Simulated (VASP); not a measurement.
# Al3Cu2 (P-3m1) in VASP: notebook, part 2 of 2

VASP 6.6.1. Earlier steps stand in the parts before.

## 3. Vibrations by perturbation theory, PBEsol

This run uses another cell than the first one, of 13.84 Å³/atom.

The input, INCAR:

```
SYSTEM = Al3Cu2
PREC = Accurate
ENCUT = 520
EDIFF = 1E-8
ISMEAR = -1
SIGMA = 0.15
LREAL = .False.
LASPH = .True.
NELM = 80
ALGO = Normal
ISIF = 2
LWAVE = .False.
LCHARG = .False.
GGA = PS
IBRION = 8
NSW = 1
KPAR = 4
```

The input, KPOINTS:

```
regular mesh
0
Gamma
  12 12 8
  0 0 0
```

The input, POSCAR:

```
Al3Cu2
1.0
    4.0352883477      0.0000000000      0.0000000000
   -2.0176441739      3.4946622207      0.0000000000
    0.0000000000      0.0000000000      4.9079359376
Al Cu
3 2
Direct
    0.0000000000      0.0000000000      0.0000000000
    0.3333333333      0.6666666667      0.3524411558
    0.6666666667      0.3333333333      0.6475588442
    0.3333333333      0.6666666667      0.8434219035
    0.6666666667      0.3333333333      0.1565780965
```

Potentials or basis: VASP PAW PBE potentials, release 64 (Al, Cu).

Run with:

```console
> cat potpaw_PBE.64/Al/POTCAR potpaw_PBE.64/Cu/POTCAR > POTCAR
> mpirun -np 4 vasp_std > vasp.out
```

OUTCAR:

```text
SYSTEM = Al3Cu2
   PREC = Accurate
   ENCUT = 520
   EDIFF = 1E-8
   ISMEAR = -1
   LREAL = .False.
   LASPH = .True.
   NELM = 80
   ISIF = 2
   GGA = PS
   IBRION = 8
   NSW = 1

 ion  position               nearest neighbor table
   1  0.000  0.000  0.000-   4 2.45   5 2.45   5 2.45   4 2.45   5 2.45   4 2.45   2 2.90   3 2.90
                             2 2.90   3 2.90   3 2.90   2 2.90
   2  0.333  0.667  0.352-   4 2.41   4 2.50   5 2.52   5 2.52   5 2.52   3 2.74   3 2.74   3 2.74
                             1 2.90   1 2.90   1 2.90
   3  0.667  0.333  0.648-   5 2.41   5 2.50   4 2.52   4 2.52   4 2.52   2 2.74   2 2.74   2 2.74
                             1 2.90   1 2.90   1 2.90
   4  0.333  0.667  0.843-   2 2.41   1 2.45   1 2.45   1 2.45   2 2.50   3 2.52   3 2.52   3 2.52
                             5 2.79   5 2.79   5 2.79
   5  0.667  0.333  0.157-   3 2.41   1 2.45   1 2.45   1 2.45   3 2.50   2 2.52   2 2.52   2 2.52
                             4 2.79   4 2.79   4 2.79

  LATTYP: Found a hexagonal cell.
 ALAT       =     4.0352883477
 C/A-ratio  =     1.2162540851

  Lattice vectors:

 A1 = (   4.0352883477,   0.0000000000,   0.0000000000)
 A2 = (  -2.0176441739,   3.4946622207,   0.0000000000)
[... 785 lines left out ...]
  y    -1.52176     1.52176     0.00000    -0.00000     0.88541    -0.00000
  z    -1.71214    -1.71214     3.87504     0.00000     0.00000     0.00000

 SECOND DERIVATIVES (NOT SYMMETRIZED)
 ------------------------------------
               1X          1Y          1Z          2X          2Y          2Z          3X          3Y          3Z          4X          4Y          4Z          5X          5Y          5Z
  1X   -10.612842    0.000000    0.000000    1.041517   -0.000000    0.000000    1.041517   -0.000000    0.000000    4.264904   -0.000000    0.000000    4.264904   -0.000000    0.000000
  1Y     0.000000  -10.612842    0.000000   -0.000000    1.041517    0.000000   -0.000000    1.041517    0.000000   -0.000000    4.264904    0.000000   -0.000000    4.264904    0.000000
  1Z     0.000000    0.000000   -3.554885    0.000000   -0.000000    1.381608   -0.000000   -0.000000    1.381608    0.000000    0.000000    0.395834    0.000000    0.000000    0.395834
  2X     1.043916   -0.000000    0.000000   -5.686040    0.000000   -0.000000    2.121887   -0.000000    0.000000   -0.518272    0.000000    0.000000    3.038510   -0.000000    0.000000
  2Y    -0.000000    1.043916    0.000000    0.000000   -5.686040    0.000000   -0.000000    2.121887    0.000000    0.000000   -0.518272    0.000000   -0.000000    3.038510    0.000000
  2Z     0.000000   -0.000000    1.378583    0.000000    0.000000  -11.361839    0.000000    0.000000    2.264578   -0.000000   -0.000000    6.610622   -0.000000    0.000000    1.108056
  3X     1.043916   -0.000000    0.000000    2.121887   -0.000000    0.000000   -5.686040    0.000000   -0.000000    3.038510   -0.000000    0.000000   -0.518272    0.000000    0.000000
  3Y    -0.000000    1.043916    0.000000   -0.000000    2.121887    0.000000    0.000000   -5.686040    0.000000   -0.000000    3.038510    0.000000    0.000000   -0.518272    0.000000
  3Z     0.000000   -0.000000    1.378583    0.000000    0.000000    2.264578    0.000000    0.000000  -11.361839   -0.000000    0.000000    1.108056   -0.000000   -0.000000    6.610622
  4X     4.273489   -0.000000    0.000000   -0.507560    0.000000   -0.000000    3.046237   -0.000000   -0.000000   -6.888307    0.000000   -0.000000    0.076141   -0.000000    0.000000
  4Y    -0.000000    4.273489    0.000000    0.000000   -0.507560   -0.000000   -0.000000    3.046237   -0.000000    0.000000   -6.888307   -0.000000   -0.000000    0.076141    0.000000
  4Z    -0.000000    0.000000    0.359289    0.000000   -0.000000    6.564046    0.000000   -0.000000    1.067361    0.000000    0.000000   -8.631068    0.000000    0.000000    0.640373
  5X     4.273489   -0.000000    0.000000    3.046237   -0.000000   -0.000000   -0.507560    0.000000   -0.000000    0.076141   -0.000000    0.000000   -6.888307    0.000000   -0.000000
  5Y    -0.000000    4.273489    0.000000   -0.000000    3.046237   -0.000000    0.000000   -0.507560   -0.000000   -0.000000    0.076141    0.000000    0.000000   -6.888307   -0.000000
  5Z    -0.000000    0.000000    0.359289    0.000000   -0.000000    1.067361    0.000000   -0.000000    6.564046    0.000000    0.000000    0.640373    0.000000    0.000000   -8.631068

 Eigenvectors and eigenvalues of the dynamical matrix
 ----------------------------------------------------

   1 f  =   11.581525 THz    72.768871 2PiTHz  386.318107 cm-1    47.897319 meV
             X         Y         Z           dx          dy          dz
      0.000000  0.000000  0.000000     0.000000   -0.000000    0.000000
     -0.000000  2.329775  1.729759     0.000000   -0.000000   -0.671560
      2.017644  1.164887  3.178177    -0.000000    0.000000    0.671560
     -0.000000  2.329775  4.139461    -0.000000    0.000000    0.221374
      2.017644  1.164887  0.768475    -0.000000    0.000000   -0.221374
[... 105 lines left out ...]
  15 f/i=    0.038690 THz     0.243097 2PiTHz    1.290560 cm-1     0.160009 meV
             X         Y         Z           dx          dy          dz
      0.000000  0.000000  0.000000     0.000000   -0.000000    0.355525
     -0.000000  2.329775  1.729759     0.000000   -0.000000    0.358985
      2.017644  1.164887  3.178177     0.000000   -0.000000    0.358985
     -0.000000  2.329775  4.139461     0.000000   -0.000000    0.554915
      2.017644  1.164887  0.768475     0.000000   -0.000000    0.554915

--------------------------------------------------------------------------------------------------------

 ELASTIC MODULI CONTR FROM IONIC RELAXATION (kBar)
 Direction    XX          YY          ZZ          XY          YZ          ZX
 --------------------------------------------------------------------------------
 XX        -257.9830    228.5661     34.5285      0.0000     -8.1545      0.0000
 YY         228.5661   -257.9830     34.5285      0.0000      8.1545     -0.0000
 ZZ          34.5285     34.5285   -102.8637     -0.0000     -0.0000     -0.0000
 XY           0.0000      0.0000     -0.0000   -243.2746     -0.0000     -6.7092
 YZ          -8.1545      8.1545     -0.0000     -0.0000     -6.4965      0.0000
 ZX           0.0000     -0.0000     -0.0000     -6.7092      0.0000     -6.8196
 --------------------------------------------------------------------------------
```

OSZICAR:

```text
N       E                     dE             d eps       ncg     rms          rms(c)
DAV:   1     0.183268225408E+03    0.18327E+03   -0.12847E+04  4986   0.192E+03
DAV:   2    -0.164205917441E+02   -0.19969E+03   -0.19378E+03  4978   0.347E+02
DAV:   3    -0.264782330542E+02   -0.10058E+02   -0.96133E+01  6350   0.107E+02
[... 130 lines left out ...]
RMM:  15    -0.245311905590E+00   -0.11268E-05   -0.79241E-09  9280   0.492E-04    0.772E-05
RMM:  16    -0.245311619109E+00    0.28648E-06   -0.32412E-09  7893   0.125E-04    0.950E-05
RMM:  17    -0.245311406316E+00    0.21279E-06   -0.29091E-09  7961   0.895E-05    0.533E-05
RMM:  18    -0.245311069674E+00    0.33664E-06   -0.27881E-09  8417   0.119E-04    0.744E-06
RMM:  19    -0.245311166434E+00   -0.96760E-07   -0.26131E-09  7722   0.674E-05    0.574E-06
RMM:  20    -0.245311169084E+00   -0.26501E-08   -0.27009E-09  8224   0.514E-05    0.292E-06
 Linear response finished
```

Wall time 39 min (4 MPI ranks of Oxide Virtual Turin-like, shared host); peak memory 1.4 GiB.

Results:

```
Highest phonon frequency at Γ : 386 cm⁻¹
```

Phonon frequencies in cm⁻¹ (negative: imaginary):
| q point | frequencies |
| --- | --- |
| (0.000, 0.000, 0.000) | -1 0 0 143 143 167 195 219 219 297 297 352 352 352 386 |

Caveat: the cell stands under pressure or tension, which shifts response properties; the PAW data sets were made with another functional, which shifts forces and pressure a little.
